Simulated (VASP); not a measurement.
# Pt in VASP: further runs

Runs on Pt. Level: PBEsol. Tasks: single point.

All numbers are computed with VASP 6.6.1; they aren't measurements. Logs are shortened: lines on timing, memory, paths and dates and some standing lists are left out, and cuts for length are marked.

### Step 1. The cell of the first run

The cell holds a slab with vacuum, 5 atoms: a = 2.771 Å, b = 2.771 Å, c = 23.838 Å, α = 90.00°, β = 90.00°, γ = 90.00°.

### Step 2. Single point, PBEsol

INCAR

```
SYSTEM = Pt
ALGO     = Normal         ! electronic algorithm
DIPOL    = 0.5 0.5 0.500
EDIFF    = 1E-6           ! SCF threshold, eV
EFIELD   = -0.1         
ENCUT    = 520            ! plane-wave cutoff, eV
GGA      = PS             ! functional
IDIPOL   = 3            
ISIF     = 2              ! what is computed and relaxed
ISMEAR   = -1             ! smearing method
LASPH    = .TRUE.         ! aspherical terms in the spheres
LCHARG   = .FALSE.        ! write CHGCAR
LDIPOL   = .TRUE.       
LREAL    = .FALSE.        ! projectors in reciprocal space
LWAVE    = .FALSE.        ! write WAVECAR
NBANDS   = 33             ! bands
NELM     = 80             ! most SCF steps
PREC     = Accurate       ! precision mode
SIGMA    = 0.08           ! smearing width, eV
```

KPOINTS

```
k-points
0
G
  13 13 1
  0 0 0
```

POSCAR

```
Pt
1.0
    2.7712080012      0.0000000000      0.0000000000
    0.0000000000      2.7712080012      0.0000000000
    0.0000000000      0.0000000000     23.8382000000
Pt
5
Direct
    0.0000000000      0.0000000000      0.3382467083
    0.5000000000      0.5000000000      0.4182364288
    0.0000000000      0.0000000000      0.5000000000
    0.5000000000      0.5000000000      0.5817635707
    0.0000000000      0.0000000000      0.6617532922
```

Potentials or basis: VASP PAW PBE potentials, release 64 (Pt).

Launch:

```bash
$ cat potpaw_PBE.64/Pt/POTCAR > POTCAR
$ mpirun -np 1 vasp_std > vasp.out
```

OUTCAR:

```text
SYSTEM = Pt
   EDIFF = 1E-6
   ENCUT = 520
   GGA = PS
   ISIF = 2
   ISMEAR = -1
   LASPH = .TRUE.
   LREAL = .FALSE.
   NELM = 80
   PREC = Accurate

 ion  position               nearest neighbor table
   1  0.000  0.000  0.338-   2 2.73   2 2.73   2 2.73   2 2.73
   2  0.500  0.500  0.418-   1 2.73   1 2.73   1 2.73   1 2.73   3 2.76   3 2.76   3 2.76   3 2.76

   3  0.000  0.000  0.500-   4 2.76   4 2.76   4 2.76   4 2.76   2 2.76   2 2.76   2 2.76   2 2.76

   4  0.500  0.500  0.582-   5 2.73   5 2.73   5 2.73   5 2.73   3 2.76   3 2.76   3 2.76   3 2.76

   5  0.000  0.000  0.662-   4 2.73   4 2.73   4 2.73   4 2.73

  LATTYP: Found a simple tetragonal cell.
 ALAT       =     2.7712080012
 C/A-ratio  =     8.6020969879

  Lattice vectors:

 A1 = (   2.7712080012,   0.0000000000,   0.0000000000)
 A2 = (   0.0000000000,   2.7712080012,   0.0000000000)
 A3 = (   0.0000000000,   0.0000000000,  23.8382000000)

Analysis of symmetry for initial positions (statically):
=====================================================================
 Subroutine PRICEL returns:
 Original cell was already a primitive cell.

 Routine SETGRP: Setting up the symmetry group for a
 simple tetragonal supercell.

 Subroutine GETGRP returns: Found 16 space group operations
 (whereof 16 operations were pure point group operations)
 out of a pool of 16 trial point group operations.

The static configuration has the point symmetry D_4h.

Analysis of symmetry for dynamics (positions and initial velocities):
=====================================================================
 An external electric field (EFIELD) may reduce the allowed symmetry operations
 Subroutine PRICEL returns:
 Original cell was already a primitive cell.

 Routine SETGRP: Setting up the symmetry group for a
 simple tetragonal supercell.

 Subroutine GETGRP returns: Found  8 space group operations
 (whereof  8 operations were pure point group operations)
 out of a pool of 16 trial point group operations.

The dynamic configuration has the point symmetry C_4v.

 Subroutine INISYM returns: Found  8 space group operations
 (whereof  8 operations are pure point group operations),
 and found     1 'primitive' translations

----------------------------------------------------------------------------------------

                                     Primitive cell

  volume of cell :     183.0677

  direct lattice vectors                    reciprocal lattice vectors
     2.771208001  0.000000000  0.000000000     0.360853462  0.000000000  0.000000000
     0.000000000  2.771208001  0.000000000     0.000000000  0.360853462  0.000000000
     0.000000000  0.000000000 23.838200000     0.000000000  0.000000000  0.041949476

  length of vectors
     2.771208001  2.771208001 23.838200000     0.360853462  0.360853462  0.041949476

  position of ions in fractional coordinates (direct lattice)
     0.000000000  0.000000000  0.338246708
     0.500000000  0.500000000  0.418236429
     0.000000000  0.000000000  0.500000000
     0.500000000  0.500000000  0.581763571
     0.000000000  0.000000000  0.661753292

  ion indices of the primitive-cell ions
   primitive index   ion index
                 1           1
                 2           2
                 3           3
                 4           4
                 5           5

----------------------------------------------------------------------------------------

 KPOINTS: k-points

Automatic generation of k-mesh.
 Grid dimensions read from file:
 generate k-points for:   13   13    1

 Generating k-lattice:

  Cartesian coordinates                     Fractional coordinates (reciprocal lattice)
     0.027757959  0.000000000  0.000000000     0.076923077  0.000000000  0.000000000
     0.000000000  0.027757959  0.000000000     0.000000000  0.076923077  0.000000000
     0.000000000  0.000000000  0.041949476     0.000000000  0.000000000  1.000000000

  Length of vectors
     0.027757959  0.027757959  0.041949476

  Shift w.r.t. Gamma in fractional coordinates (k-lattice)
     0.000000000  0.000000000  0.000000000

 Subroutine IBZKPT returns following result:
 ===========================================

 Found     28 irreducible k-points:

 Following reciprocal coordinates:
            Coordinates               Weight
  0.000000  0.000000  0.000000      1.000000
  0.076923  0.000000  0.000000      4.000000
  0.153846  0.000000  0.000000      4.000000
  0.230769  0.000000  0.000000      4.000000
  0.307692  0.000000  0.000000      4.000000
  0.384615  0.000000  0.000000      4.000000
[... 16 lines left out ...]
  0.307692  0.307692  0.000000      4.000000
  0.384615  0.307692  0.000000      8.000000
 [... further k-points ...]
   k-points           NKPTS =     28   k-points in BZ     NKDIM =     28   number of bands    NBANDS=     33
   number of dos      NEDOS =    301   number of ions     NIONS =      5
   total plane-waves  NPLWV = 103680
   dimension x,y,z NGX =    24 NGY =   24 NGZ =  180
   dimension x,y,z NGXF=    48 NGYF=   48 NGZF=  360
   ions per type =               5
   NGX,Y,Z   is equivalent  to a cutoff of  14.40, 14.40, 12.55 a.u.
   NGXF,Y,Z  is equivalent  to a cutoff of  28.80, 28.80, 25.11 a.u.
 SYSTEM =  Pt
   PREC   = accura    normal or accurate (medium, high low for compatibility)
   ISTART =      0    job   : 0-new  1-cont  2-samecut
   ICHARG =      2    charge: 1-file 2-atom 10-const
   ISPIN  =      1    spin polarized calculation?
   LNONCOLLINEAR =      F non collinear calculations
   LSORBIT =      F    spin-orbit coupling
   LASPH  =      T    aspherical Exc in radial PAW
   ENCUT  =  520.0 eV  38.22 Ry    6.18 a.u.   5.15  5.15 44.32*2*pi/ulx,y,z
   NELM   =     80;   NELMIN=  2; NELMDL= -5     # of ELM steps
   EDIFF  = 0.1E-05   stopping-criterion for ELM
   LREAL  =      F    real-space projection
   EDIFFG = 0.1E-04   stopping-criterion for IOM
   NSW    =      0    number of steps for IOM
   IBRION =     -1    ionic relax: 0-MD 1-quasi-New 2-CG
   NFREE  =      0    steps in history (QN), initial steepest desc. (CG)
   ISIF   =      2    stress and relaxation
   ISYM   =      2    0-nonsym 1-usesym 2-fastsym
   POTIM  = 0.5000    time-step for ionic-motion
   TEBEG  =    0.0;   TEEND  =   0.0 temperature during run
   PSTRESS=    0.0 pullay stress
   NELECT =      50.0000    total number of electrons
   NUPDOWN=      -1.0000    fix difference up-down
   EMIN   =  10.00;   EMAX   =-10.00  energy-range for DOS
   EFERMI =   0.00;   METHOD = LEGACY
   ISMEAR =    -1;   SIGMA  =   0.08  broadening in eV -4-tet -1-fermi 0-gaus
   EFERMI_NEDOS =   21; number of points for ismear=-14 and -15
   IALGO  =     38    algorithm
   IMIX   =      4    mixing-type and parameters
     AMIX     =   0.40;   BMIX     =  1.00
     AMIX_MAG =   1.60;   BMIX_MAG =  1.00
  volume/ion in A,a.u.               =      36.61       247.08
  Fermi-wavevector in a.u.,A,eV,Ry     =   1.062171  2.007211 15.350179  1.128206
  Thomas-Fermi vector in A             =   2.197612
   LORBIT       =      0    0 simple, 1 ext, 2 COOP (PROOUT), +10 PAW based schemes
   GGA     = PS    functional components
   LHFCALC =     F    Hartree Fock is set to
   AEXX    =    0.0000 exact exchange contribution
   IVDW    =     0    specifies the selected vdW correction
   LEPSILON=     F    determine dielectric tensor
   LRPA    =     F    only Hartree local field effects (RPA)
 non-spin polarized calculation
  energy-cutoff  :      520.00
  volume of cell :      183.07
 maximum number of plane-waves:      4960
 NGX is ok and might be reduce to    24

 number of electron      49.9999996 magnetization

 dipolmoment           0.000000      0.000000     -0.045378 electrons x Angstroem

 Free energy of the ion-electron system (eV)
  ---------------------------------------------------
  ext. energy  EPLUGINS =         0.00000000
  ---------------------------------------------------
  free energy    TOTEN  =       -32.75703640 eV

  energy without entropy =      -32.57290190  energy(sigma->0) =      -32.66496915

 E-fermi :   1.1470     XC(G=0):  -6.3633

 val. band max:        1.1440668976   @ k =   0.0000   0.0000   0.0000
 cond. band min:       1.1530746603   @ k =   0.3846   0.0769   0.0000
 fundamental gap:      0.0090077627
 Fermi energy:         1.1470220412

 k-point     1 :       0.0000    0.0000    0.0000
  band No.  band energies     occupation
      1      -8.8015      2.00000
      2      -7.4847      2.00000
      3      -6.0891      2.00000
      4      -5.5316      2.00000
      5      -5.4259      2.00000
      6      -5.2557      2.00000
[... 25 lines left out ...]
     32       6.6240      0.00000
     33       7.2071      0.00000

 k-point     2 :       0.0769    0.0000    0.0000
  band No.  band energies     occupation
      1      -8.6485      2.00000
      2      -7.3510      2.00000
      3      -5.9715      2.00000
      4      -5.4219      2.00000
      5      -5.3230      2.00000
      6      -5.1383      2.00000
[... 25 lines left out ...]
     32       6.7431      0.00000
     33       7.3360      0.00000
[... 754 lines left out ...]
     32       9.1761      0.00000
     33       9.6836      0.00000

 k-point    24 :       0.3846    0.3077    0.0000
  band No.  band energies     occupation
      1      -5.3869      2.00000
      2      -4.9903      2.00000
      3      -4.8890      2.00000
      4      -4.8171      2.00000
      5      -4.3755      2.00000
      6      -4.3545      2.00000
[... 25 lines left out ...]
     32       8.2538      0.00000
     33       9.6517      0.00000

 [... further k-points ...]

------------------------ aborting loop because EDIFF is reached ----------------------------------------

 vacuum level on the upper side and lower side of the slab       (xc-potential included)         0.633        -0.653

  FORCE on cell =-STRESS in cart. coord.  units (eV):
  Direction    XX          YY          ZZ          XY          YZ          ZX
  --------------------------------------------------------------------------------------
  -------------------------------------------------------------------------------------
  Total       -3.5031935     -3.5031935     -0.1710547      0.0000000      0.0000000      0.0000000
  in kB      -30.6593540    -30.6593540     -1.4970413      0.0000000      0.0000000      0.0000000
  external PRESSURE =     -20.9385831 kB  Pullay stress =       0.0000000 kB

 VOLUME and BASIS-vectors are now :
 -----------------------------------------------------------------------------
  energy-cutoff  :      520.00
  volume of cell :      183.07
      direct lattice vectors                 reciprocal lattice vectors
     2.771208001  0.000000000  0.000000000     0.360853462  0.000000000  0.000000000
     0.000000000  2.771208001  0.000000000     0.000000000  0.360853462  0.000000000
     0.000000000  0.000000000 23.838200000     0.000000000  0.000000000  0.041949476

 POSITION                                       TOTAL-FORCE (eV/Angst)
 -----------------------------------------------------------------------------------
      0.00000      0.00000      8.06319         0.000000     -0.000000      0.013425
      1.38560      1.38560      9.97000        -0.000000      0.000000     -0.000464
      0.00000      0.00000     11.91910         0.000000      0.000000      0.002087
      1.38560      1.38560     13.86820        -0.000000      0.000000     -0.000110
      0.00000      0.00000     15.77501         0.000000      0.000000     -0.014939
 -----------------------------------------------------------------------------------
    total drift:                                0.000000     -0.000000     -0.000229

  FREE ENERGIE OF THE ION-ELECTRON SYSTEM (eV)
  ---------------------------------------------------
  free  energy   TOTEN  =       -32.7570364047 eV

  energy  without entropy=      -32.5729019004  energy(sigma->0) =      -32.66496915

 vacuum level on the upper side and lower side of the slab         7.543         6.287
```

It took 3.7 min on 1 thread of Intel Xeon 6975P-C (Granite Rapids), shared host; peak memory 0.36 GiB.

Results:

- Free energy: -32.7570 eV
- Largest force: 0.015 eV/Å
- Band gap on the k mesh: zero (bands 25 and 26 overlap by 1.38 eV)

Forces in eV/Å, atoms in the order of the input:
```
Pt   0.000  0.000  0.013
Pt   0.000  0.000  0.000
Pt   0.000  0.000  0.002
Pt   0.000  0.000  0.000
Pt   0.000  0.000 -0.015
```

Caveat: the PAW data sets were made with another functional, which shifts forces and pressure a little; spin-orbit coupling is left out, which moves the levels of the heavy elements.

### Step 3. Single point, PBEsol

INCAR

```
SYSTEM = Pt
PREC = Accurate
ENCUT = 520
EDIFF = 1E-6
ISMEAR = -1
SIGMA = 0.08
LREAL = .FALSE.
LASPH = .TRUE.
NELM = 60
ALGO = Normal
ISIF = 2
LWAVE = .FALSE.
LCHARG = .FALSE.
GGA = PS
NBANDS = 33
```

KPOINTS

```
Automatic mesh
0
G
  13 13 1
  0 0 0
```

POSCAR is that of step 2.

Potentials or basis: VASP PAW PBE potentials, release 64 (Pt).

Launch:

```bash
$ cat potpaw_PBE.64/Pt/POTCAR > POTCAR
$ mpirun -np 1 vasp_std > vasp.out
```

It took 2 min on 1 thread of Intel Xeon 6975P-C (Granite Rapids), shared host; peak memory 0.36 GiB.

It converged, with:

```
Free energy            : -32.7548 eV
Largest force          : 0.015 eV/Å
Band gap on the k mesh : zero (bands 25 and 26 overlap by 1.38 eV)
```

Forces on the atoms (eV/Å):
```
Pt   0.000  0.000  0.015
Pt   0.000  0.000  0.000
Pt   0.000  0.000  0.000
Pt   0.000  0.000  0.000
Pt   0.000  0.000 -0.015
```

Levels at points of the mesh, in eV from the Fermi level:
| k point | band 21 | band 22 | band 23 | band 24 | band 25 | band 26 | band 27 | band 28 | band 29 | band 30 |
| --- | --- | --- | --- | --- | --- | --- | --- | --- | --- | --- |
| (0.00, 0.00, 0.00) | -1.58 | -1.16 | -0.60 | -0.40 | -0.40 | 0.00 | 0.12 | 0.32 | 0.32 | 0.72 |

Caveat: there is no dipole correction, which matters where the two faces differ; the PAW data sets were made with another functional, which shifts forces and pressure a little; spin-orbit coupling is left out, which moves the levels of the heavy elements.
